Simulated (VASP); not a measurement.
# TiO2 (I4_1/amd) in VASP: vibrations by perturbation theory with PBEsol

Aim: the vibrations by perturbation theory of TiO2 with PBEsol.

Program: VASP 6.6.1. These are calculated values, not measurements. Logs are shortened: lines on timing, memory, paths and dates and some standing lists are left out, and cuts for length are marked.

**1. The cell of the first run**

Symmetry: I4_1/amd, No. 141, tetragonal system. The conventional cell has a = 3.769 Å, b = 3.769 Å, c = 9.555 Å, α = 90.00°, β = 90.00°, γ = 90.00°. Ti (site symmetry -4m2) has 6 O at 1.93 to 1.98 Å within 2.6 Å. O (site symmetry 2mm) has 3 Ti at 1.93 to 1.98 Å and 2 O at 2.46 Å within 2.6 Å.

**2. Vibrations by perturbation theory, PBEsol**

File INCAR:

```
SYSTEM = TiO2
ALGO = Normal ; EDIFF = 1E-8
ENCUT = 520 ; GGA = PS
IBRION = 8 ; ISIF = 2
ISMEAR = 0 ; KPAR = 4
LASPH = .TRUE. ; LCHARG = .FALSE.
LEPSILON = .TRUE. ; LREAL = .FALSE.
LWAVE = .FALSE. ; NELM = 60
NSW = 1 ; PREC = Accurate
SIGMA = 0.01
```

File KPOINTS:

```
k-points
0
G
  8 8 8
  0 0 0
```

File POSCAR:

```
TiO2
1.0
   -1.8846926526      1.8846926526      4.7773614818
    1.8846926526     -1.8846926526      4.7773614818
    1.8846926526      1.8846926526     -4.7773614818
Ti O
2 4
Direct
    0.0000000000      0.0000000000      0.0000000000
    0.7500000000      0.2500000000      0.5000000000
    0.9574864166      0.4574864166      0.5000000000
    0.2074864166      0.2074864166      0.0000000000
    0.5425135834      0.0425135834      0.5000000000
    0.7925135834      0.7925135834      0.0000000000
```

Potentials or basis: VASP PAW PBE potentials, release 64 (Ti_sv, O).

The run is started by

```sh
cat potpaw_PBE.64/Ti_sv/POTCAR potpaw_PBE.64/O/POTCAR > POTCAR
mpirun -np 4 vasp_std > vasp.out
```

OUTCAR:

```text
SYSTEM = TiO2
   EDIFF = 1E-8
   ENCUT = 520
   GGA = PS
   IBRION = 8
   ISIF = 2
   ISMEAR = 0
   LASPH = .TRUE.
   LEPSILON = .TRUE.
   LREAL = .FALSE.
   NELM = 60
   NSW = 1
   PREC = Accurate

 ion  position               nearest neighbor table
   1  0.000  0.000  0.000-   5 1.93   3 1.93   5 1.93   3 1.93   4 1.98   6 1.98
   2  0.750  0.250  0.500-   6 1.93   4 1.93   6 1.93   4 1.93   3 1.98   5 1.98
   3  0.957  0.457  0.500-   1 1.93   1 1.93   2 1.98
   4  0.207  0.207  0.000-   2 1.93   2 1.93   1 1.98
   5  0.543  0.043  0.500-   1 1.93   1 1.93   2 1.98
   6  0.793  0.793  0.000-   2 1.93   2 1.93   1 1.98

  LATTYP: Found a body centered tetragonal cell.
 ALAT       =     3.7693853052
 C/A-ratio  =     2.5348225745

  Lattice vectors:

 A1 = (  -1.8846926526,   1.8846926526,   4.7773614818)
 A2 = (   1.8846926526,  -1.8846926526,   4.7773614818)
 A3 = (   1.8846926526,   1.8846926526,  -4.7773614818)

Analysis of symmetry for initial positions (statically):
=====================================================================
 Subroutine PRICEL returns:
[... 1085 lines left out ...]
  1Y     0.000000   -4.204273    0.000000    0.000000   -0.417734    0.000000   -0.000000    0.186062    0.000000   -0.000000    0.689838    0.000000    0.000000    3.219208    0.000000    0.000000    0.526900    0.000000
  1Z     0.000000    0.000000  -16.605143    0.000000    0.000000    8.737850    0.000000    0.000000    2.097574   -0.000000    0.000000    1.836073    0.000000    0.000000    2.097574    0.000000    0.000000    1.836073
  2X    -0.417734    0.000000    0.000000   -4.204273    0.000000    0.000000    0.689838    0.000000    0.000000    0.186062    0.000000    0.000000    0.526900   -0.000000    0.000000    3.219208    0.000000    0.000000
  2Y     0.000000   -0.417734    0.000000    0.000000   -4.204273    0.000000    0.000000    0.526900    0.000000    0.000000    3.219208    0.000000   -0.000000    0.689838    0.000000   -0.000000    0.186062    0.000000
  2Z     0.000000    0.000000    8.737850    0.000000    0.000000  -16.605143    0.000000    0.000000    1.836073    0.000000    0.000000    2.097574   -0.000000    0.000000    1.836073    0.000000    0.000000    2.097574
  3X     3.225776   -0.000000    0.000000    0.683083    0.000000    0.000000  -15.176272    0.000000    0.000000    0.592224   -0.000000    0.000000    3.270289    0.000000    0.000000    7.404900   -0.000000    0.000000
  3Y     0.000000    0.176813    0.000000    0.000000    0.527201    0.000000    0.000000   -3.264694    0.000000    0.000000    0.592621    0.000000    0.000000    3.275241    0.000000    0.000000   -1.307181    0.000000
  3Z     0.000000    0.000000    2.048710    0.000000    0.000000    1.863620    0.000000    0.000000  -12.665101    0.000000    0.000000    2.938930    0.000000    0.000000    3.603650    0.000000    0.000000    2.210190
  4X     0.527201   -0.000000    0.000000    0.176813   -0.000000    0.000000    0.592621   -0.000000    0.000000   -3.264694   -0.000000    0.000000   -1.307181   -0.000000    0.000000    3.275241   -0.000000    0.000000
  4Y     0.000000    0.683083    0.000000    0.000000    3.225776    0.000000    0.000000    0.592224    0.000000    0.000000  -15.176272    0.000000    0.000000    7.404900    0.000000   -0.000000    3.270289    0.000000
  4Z     0.000000    0.000000    1.863620   -0.000000   -0.000000    2.048710    0.000000    0.000000    2.938930    0.000000    0.000000  -12.665101    0.000000    0.000000    2.210190    0.000000    0.000000    3.603650
  5X     0.176813   -0.000000    0.000000    0.527201   -0.000000    0.000000    3.275241   -0.000000    0.000000   -1.307181   -0.000000    0.000000   -3.264694   -0.000000    0.000000    0.592621   -0.000000    0.000000
  5Y     0.000000    3.225776    0.000000    0.000000    0.683083    0.000000   -0.000000    3.270289    0.000000    0.000000    7.404900    0.000000    0.000000  -15.176272    0.000000    0.000000    0.592224    0.000000
  5Z    -0.000000   -0.000000    2.048710    0.000000    0.000000    1.863620    0.000000    0.000000    3.603650    0.000000    0.000000    2.210190    0.000000    0.000000  -12.665101    0.000000    0.000000    2.938930
  6X     0.683083    0.000000    0.000000    3.225776   -0.000000    0.000000    7.404900   -0.000000    0.000000    3.270289    0.000000    0.000000    0.592224   -0.000000    0.000000  -15.176272    0.000000    0.000000
  6Y     0.000000    0.527201    0.000000    0.000000    0.176813    0.000000    0.000000   -1.307181    0.000000    0.000000    3.275241    0.000000    0.000000    0.592621    0.000000    0.000000   -3.264694    0.000000
  6Z     0.000000    0.000000    1.863620    0.000000    0.000000    2.048710    0.000000    0.000000    2.210190    0.000000    0.000000    3.603650    0.000000    0.000000    2.938930    0.000000    0.000000  -12.665101

 Eigenvectors and eigenvalues of the dynamical matrix
 ----------------------------------------------------

   1 f  =   18.753622 THz   117.832481 2PiTHz  625.553490 cm-1    77.558713 meV
             X         Y         Z           dx          dy          dz
      0.000000  0.000000  0.000000     0.041863   -0.023420   -0.000000
      0.000000  1.884693  2.388681    -0.041863    0.023420    0.000000
      0.000000  1.884693  4.371156    -0.610709   -0.043690    0.000000
      0.000000  0.000000  1.982475    -0.078098   -0.341650   -0.000000
     -0.000000  1.884693  0.406206     0.078098    0.341650    0.000000
      0.000000  0.000000  7.572248     0.610709    0.043690    0.000000
[... 145 lines left out ...]
  18 f/i=    0.013315 THz     0.083659 2PiTHz    0.444129 cm-1     0.055065 meV
             X         Y         Z           dx          dy          dz
      0.000000  0.000000  0.000000    -0.000000   -0.000000   -0.546852
      0.000000  1.884693  2.388681    -0.000000   -0.000000   -0.546852
      0.000000  1.884693  4.371156    -0.000000   -0.000000   -0.316981
      0.000000  0.000000  1.982475    -0.000000   -0.000000   -0.316981
     -0.000000  1.884693  0.406206    -0.000000   -0.000000   -0.316981
      0.000000  0.000000  7.572248    -0.000000   -0.000000   -0.316981

--------------------------------------------------------------------------------------------------------

 MACROSCOPIC STATIC DIELECTRIC TENSOR IONIC CONTRIBUTION
 ------------------------------------------------------
          49.846987    -0.000000     0.000000
          -0.000000    49.846987    -0.000000
           0.000000    -0.000000    22.426437
 ------------------------------------------------------

 ELASTIC MODULI CONTR FROM IONIC RELAXATION (kBar)
 Direction    XX          YY          ZZ          XY          YZ          ZX
 --------------------------------------------------------------------------------
 XX       -1154.2910   1148.1722     80.1031      0.0000      0.0000      0.0000
 YY        1148.1722  -1154.2910     80.1031      0.0000     -0.0000     -0.0000
 ZZ          80.1031     80.1031  -2097.3147      0.0000      0.0000      0.0000
 XY           0.0000      0.0000      0.0000      0.0000      0.0000      0.0000
 YZ           0.0000     -0.0000      0.0000      0.0000   -537.5142     -0.0000
 ZX           0.0000     -0.0000      0.0000      0.0000     -0.0000   -665.9847
 --------------------------------------------------------------------------------

 PIEZOELECTRIC TENSOR IONIC CONTR  for field in x, y, z        (C/m^2)
          XX          YY          ZZ          XY          YZ          ZX
  --------------------------------------------------------------------------------
  x     0.00000    -0.00000     0.00000     0.00000     0.00000    -0.00000
  y    -0.00000     0.00000    -0.00000     0.00000     0.00000     0.00000
  z    -0.00000    -0.00000     0.00000     0.00000    -0.00000    -0.00000
```

Wall time 25 min (4 MPI ranks of Intel Xeon 6975P-C (Granite Rapids), shared host); peak memory 0.82 GiB.

Results:

- Electronic dielectric tensor (diagonal): 6.90, 6.90, 6.32
- Born charges (mean of the diagonal): Ti +6.30; O -3.15 e
- Highest phonon frequency at Γ, LO-TO splitting left out: 626 cm⁻¹

Phonon frequencies in cm⁻¹ (negative: imaginary):
```
              q point                                                        frequencies
(0.000, 0.000, 0.000)  0 0 0 141 141 166 166 234 234 333 379 426 426 492 514 537 626 626
```

Electronic dielectric tensor:
```
6.90 0.00 0.00
0.00 6.90 0.00
0.00 0.00 6.32
```

Born effective charge tensors (e):
atom 1, Ti
```
6.57 0.00 0.00
0.00 6.57 0.00
0.00 0.00 5.75
```
atom 2, Ti
```
6.57 0.00 0.00
0.00 6.57 0.00
0.00 0.00 5.75
```
atom 3, O
```
-5.45  0.00  0.00
 0.00 -1.12  0.00
 0.00  0.00 -2.87
```
atom 4, O
```
-1.12  0.00  0.00
 0.00 -5.45  0.00
 0.00  0.00 -2.87
```
atom 5, O
```
-1.12  0.00  0.00
 0.00 -5.45  0.00
 0.00  0.00 -2.87
```
atom 6, O
```
-5.45  0.00  0.00
 0.00 -1.12  0.00
 0.00  0.00 -2.87
```
